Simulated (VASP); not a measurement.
# ZnO (zincite) (P1) in VASP: single point with PBE

Aim: the single point of ZnO (zincite) with PBE.

Everything below comes from runs of VASP 6.6.1. Logs are shortened: lines on timing, memory, paths and dates and some standing lists are left out, and cuts for length are marked.

## 1. The cell of the first run

The typed cell holds 4 atoms: a = 3.249 Å, b = 3.249 Å, c = 5.206 Å, α = 90.00°, β = 90.00°, γ = 120.00°.

## 2. Single point, PBE (atoms moved at random)

File INCAR:

```
SYSTEM = ZnO
  PREC = Accurate
  ENCUT = 520
  EDIFF = 1E-7
  ISMEAR = -1
  SIGMA = 0.05
  LREAL = .FALSE.
  LASPH = .TRUE.
  NELM = 100
  ALGO = Normal
  ISIF = 2
  LWAVE = .FALSE.
  LCHARG = .FALSE.
  GGA = PE
  NBANDS = 26
```

File KPOINTS:

```
Automatic mesh
0
G
  9 9 5
  0 0 0
```

File POSCAR:

```
ZnO
1.0
    3.2493080000      0.0000000000      0.0000000000
   -1.6246540000      2.8139832727      0.0000000000
    0.0000000000      0.0000000000      5.2057090000
Zn O
2 2
Direct
    0.6695610000      0.3413150000     -0.0076450000
    0.3193350000      0.6515870000      0.5141600000
    0.3316920000      0.6765420000      0.8878760000
    0.6806100000      0.3351250000      0.3848630000
```

Potentials or basis: VASP PAW PBE potentials, release 64 (Zn, O).

Launch:

```console
$ cat potpaw_PBE.64/Zn/POTCAR potpaw_PBE.64/O/POTCAR > POTCAR
$ mpirun -np 1 vasp_std > vasp.out
```

OUTCAR:

```text
SYSTEM = ZnO
   PREC = Accurate
   ENCUT = 520
   EDIFF = 1E-7
   ISMEAR = -1
   LREAL = .FALSE.
   LASPH = .TRUE.
   NELM = 100
   ISIF = 2
   GGA = PE

 ion  position               nearest neighbor table
   1  0.670  0.341  0.992-   3 1.94   3 1.95   3 1.97   4 2.04
   2  0.319  0.652  0.514-   4 1.92   3 1.95   4 2.02   4 2.04
   3  0.332  0.677  0.888-   1 1.94   2 1.95   1 1.95   1 1.97
   4  0.681  0.335  0.385-   2 1.92   2 2.02   2 2.04   1 2.04

  LATTYP: Found a hexagonal cell.
 ALAT       =     3.2493080000
 C/A-ratio  =     1.6020977390

  Lattice vectors:

 A1 = (   3.2493080000,   0.0000000000,   0.0000000000)
 A2 = (  -1.6246540000,   2.8139832727,   0.0000000000)
 A3 = (   0.0000000000,   0.0000000000,   5.2057090000)

Analysis of symmetry for initial positions (statically):
=====================================================================
 Subroutine PRICEL returns:
 Original cell was already a primitive cell.

 Routine SETGRP: Setting up the symmetry group for a
 hexagonal supercell.

 Subroutine GETGRP returns: Found  1 space group operations
 (whereof  1 operations were pure point group operations)
 out of a pool of 24 trial point group operations.

The static configuration has the point symmetry C_1 .

Analysis of symmetry for dynamics (positions and initial velocities):
=====================================================================
 Subroutine PRICEL returns:
 Original cell was already a primitive cell.

 Routine SETGRP: Setting up the symmetry group for a
 hexagonal supercell.

 Subroutine GETGRP returns: Found  1 space group operations
 (whereof  1 operations were pure point group operations)
 out of a pool of 24 trial point group operations.

The dynamic configuration has the point symmetry C_1 .

 Subroutine INISYM returns: Found  1 space group operations
 (whereof  1 operations are pure point group operations),
 and found     1 'primitive' translations

----------------------------------------------------------------------------------------

                                     Primitive cell

  volume of cell :      47.5984

  direct lattice vectors                    reciprocal lattice vectors
     3.249308000  0.000000000  0.000000000     0.307757836  0.177684070  0.000000000
    -1.624654000  2.813983273  0.000000000     0.000000000  0.355368139  0.000000000
     0.000000000  0.000000000  5.205709000     0.000000000  0.000000000  0.192096792
[... 80 lines left out ...]
   ISTART =      0    job   : 0-new  1-cont  2-samecut
   ICHARG =      2    charge: 1-file 2-atom 10-const
   ISPIN  =      1    spin polarized calculation?
   LNONCOLLINEAR =      F non collinear calculations
   LSORBIT =      F    spin-orbit coupling
   LASPH  =      T    aspherical Exc in radial PAW
   ENCUT  =  520.0 eV  38.22 Ry    6.18 a.u.   6.04  6.04  9.68*2*pi/ulx,y,z
   NELM   =    100;   NELMIN=  2; NELMDL= -5     # of ELM steps
   EDIFF  = 0.1E-06   stopping-criterion for ELM
   LREAL  =      F    real-space projection
   EDIFFG = 0.1E-05   stopping-criterion for IOM
   NSW    =      0    number of steps for IOM
   IBRION =     -1    ionic relax: 0-MD 1-quasi-New 2-CG
   NFREE  =      0    steps in history (QN), initial steepest desc. (CG)
   ISIF   =      2    stress and relaxation
   ISYM   =      2    0-nonsym 1-usesym 2-fastsym
   POTIM  = 0.5000    time-step for ionic-motion
   TEBEG  =    0.0;   TEEND  =   0.0 temperature during run
   PSTRESS=    0.0 pullay stress
   NELECT =      36.0000    total number of electrons
   NUPDOWN=      -1.0000    fix difference up-down
   EMIN   =  10.00;   EMAX   =-10.00  energy-range for DOS
   EFERMI =   0.00;   METHOD = LEGACY
   ISMEAR =    -1;   SIGMA  =   0.05  broadening in eV -4-tet -1-fermi 0-gaus
   EFERMI_NEDOS =   21; number of points for ismear=-14 and -15
   IALGO  =     38    algorithm
   IMIX   =      4    mixing-type and parameters
     AMIX     =   0.40;   BMIX     =  1.00
     AMIX_MAG =   1.60;   BMIX_MAG =  1.00
  volume/ion in A,a.u.               =      11.90        80.30
  Fermi-wavevector in a.u.,A,eV,Ry     =   1.491574  2.818667 30.270160  2.224794
  Thomas-Fermi vector in A             =   2.604212
   LORBIT       =      0    0 simple, 1 ext, 2 COOP (PROOUT), +10 PAW based schemes
   GGA     = PE    functional components
   LHFCALC =     F    Hartree Fock is set to
   AEXX    =    0.0000 exact exchange contribution
   IVDW    =     0    specifies the selected vdW correction
   LEPSILON=     F    determine dielectric tensor
   LRPA    =     F    only Hartree local field effects (RPA)
 non-spin polarized calculation
  energy-cutoff  :      520.00
  volume of cell :       47.60
 maximum number of plane-waves:      1308
   NGX = 13   NGY = 13   NGZ = 19

 number of electron      36.0000002 magnetization

 Free energy of the ion-electron system (eV)
  ---------------------------------------------------
  ext. energy  EPLUGINS =         0.00000000
  ---------------------------------------------------
  free energy    TOTEN  =       -17.74483365 eV

  energy without entropy =      -17.74482866  energy(sigma->0) =      -17.74483116

 E-fermi :   1.6482     XC(G=0): -10.9108

 val. band max:        1.2343611488   @ k =   0.0000   0.0000   0.0000
 cond. band min:       1.9891027909   @ k =   0.0000   0.0000   0.0000
 fundamental gap:      0.7547416421
 Fermi energy:         1.6481799651

 k-point     1 :       0.0000    0.0000    0.0000
  band No.  band energies     occupation
      1     -17.0380      2.00000
      2     -16.0333      2.00000
      3      -4.7273      2.00000
      4      -4.6949      2.00000
      5      -4.5979      2.00000
      6      -4.2996      2.00000
[... 685 lines left out ...]
     25      13.9065      0.00000
     26      15.5317      0.00000

 [... further k-points ...]
[... 5 lines left out ...]
  --------------------------------------------------------------------------------------
  -------------------------------------------------------------------------------------
  Total        2.2300211      1.7015732      1.8499316      0.7027992      0.2822379      0.2610669
  in kB       75.0632337     57.2755074     62.2692997     23.6564479      9.5002178      8.7875952
  external PRESSURE =      64.8693469 kB  Pullay stress =       0.0000000 kB

 VOLUME and BASIS-vectors are now :
 -----------------------------------------------------------------------------
  energy-cutoff  :      520.00
  volume of cell :       47.60
      direct lattice vectors                 reciprocal lattice vectors
     3.249308000  0.000000000  0.000000000     0.307757836  0.177684070  0.000000000
    -1.624654000  2.813983273  0.000000000     0.000000000  0.355368139  0.000000000
     0.000000000  0.000000000  5.205709000     0.000000000  0.000000000  0.192096792

 POSITION                                       TOTAL-FORCE (eV/Angst)
 -----------------------------------------------------------------------------------
      1.62109      0.96045      5.16591        -0.155928      0.017044      0.893250
     -0.02099      1.83355      2.67657         0.530209      0.360245     -0.812985
     -0.02138      1.90378      4.62202         0.218031     -0.043401      0.064801
      1.66705      0.94304      2.00348        -0.592313     -0.333888     -0.145066
 -----------------------------------------------------------------------------------
    total drift:                               -0.000243     -0.002785      0.001425

  FREE ENERGIE OF THE ION-ELECTRON SYSTEM (eV)
  ---------------------------------------------------
  free  energy   TOTEN  =       -17.7448336540 eV

  energy  without entropy=      -17.7448286613  energy(sigma->0) =      -17.74483116
```

Run time: 3 min. Hardware: 1 thread of AMD EPYC 7R13 (Zen 3), shared host; peak memory 0.29 GiB.

Results:

```yaml
Free_energy: -17.7448 eV
Pressure: 6.5 GPa
Largest_force: 1.035 eV/Å
Band_gap_on_the_k_mesh: 0.75 eV, direct
```

Forces on the atoms (eV/Å):
```
Zn  -0.156  0.017  0.893
Zn   0.530  0.360 -0.813
O    0.218 -0.043  0.065
O   -0.592 -0.334 -0.145
```

Caveat: the cell differs from its parent crystal (atoms moved at random); forces of over 1 eV/Å act on the atoms, so gaps and moduli don't describe the material at rest.
